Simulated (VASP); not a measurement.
Set up this calculation in VASP 6.6.1, as the native input.

```
Task                   : single point
Functional             : PBEsol
Potentials or basis    : VASP PAW PBE potentials, release 64 (Ca_sv, F)
Cutoff                 : 520 eV
k mesh                 : 10 × 10 × 10
Occupations            : fermi-dirac, width 0.05 eV
Spin                   : no spin polarisation
Dipole correction      : no
Further INCAR settings : ALGO = Normal; EDIFF = 1e-07; NBANDS = 24
```

The structure of CaF3 lies in POSCAR:

```
CaF3
1.0
   -1.8606327120      1.8606327120      3.1568954996
    1.8606327120     -1.8606327120      3.1568954996
    1.8606327120      1.8606327120     -3.1568954996
Ca F
1 3
Direct
    0.0000000000      0.0000000000      0.0000000000
    0.5000000000      0.5000000000      0.0000000000
    0.2500000000      0.7500000000      0.5000000000
    0.7500000000      0.2500000000      0.5000000000
```

This cell differs from its parent crystal: volume scaled by 0.94.

These files were run (other wordings do the same):

INCAR

```
ALGO = Normal
EDIFF = 1E-7
ENCUT = 520
GGA = PS
ISIF = 2
ISMEAR = -1
LASPH = True
LCHARG = False
LREAL = False
LWAVE = False
NBANDS = 24
NELM = 100
PREC = Accurate
SIGMA = 0.05
```

KPOINTS

```
k-points
0
Gamma
  10 10 10
```

Potentials or basis: VASP PAW PBE potentials, release 64 (Ca_sv, F).

Run with:

```sh
$ cat potpaw_PBE.64/Ca_sv/POTCAR potpaw_PBE.64/F/POTCAR > POTCAR
$ mpirun -np 1 vasp_std > vasp.out
```

It gave:

| Quantity | Value |
| --- | --- |
| Pressure | 1.3 GPa |

Caveat: the PAW data sets were made with another functional, which shifts forces and pressure a little; an odd number of electrons without spin polarisation forces a metal; a magnetic or distorted state may lie lower.

Wall time 39 s on 1 thread of Intel(R) Xeon(R) 6975P-C (Granite Rapids), on a shared host, peak memory 0.23 GiB.
